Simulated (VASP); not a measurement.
**Fe: single point with PBE**

Fe:

```xyz
1
Lattice="-1.3809 1.3809 1.3809 1.3809 -1.3809 1.3809 1.3809 1.3809 -1.3809" Properties=species:S:1:pos:R:3 pbc="T T T"
Fe    0.0000    0.0000    0.0000
```

```json
{"Program": "VASP 6.6.1", "Task": "single point", "Functional": "PBE", "Potentials or basis": "VASP PAW PBE potentials, release 64 (Fe)", "Cutoff": "600 eV", "k mesh": "21 × 21 × 21", "Occupations": "fermi-dirac, width 0.1 eV", "Spin": "no spin polarisation", "Dipole correction": "no", "Further INCAR settings": "ALGO = Normal; EDIFF = 1e-06; NBANDS = 10"}
```

```yaml
Pressure: -0.6 GPa
Band_gap_on_the_k_mesh: zero (bands 4 and 5 overlap by 1.99 eV)
```

Levels at points of the mesh, in eV from the Fermi level:
```csv
k point,band 1,band 2,band 3,band 4,band 5,band 6,band 7,band 8,band 9
"(0.00, 0.00, 0.00)",-8.87,-1.77,-1.77,-1.77,-0.04,-0.04,25.62,25.62,25.62
```

Wall time 56 s on 1 thread of Intel Xeon 8259CL, with other jobs on the host, peak memory 0.16 GiB.

Caveat: the run has no spin polarisation. Spin polarisation is off, so any magnetic state and its effect on volume and gap are missing.
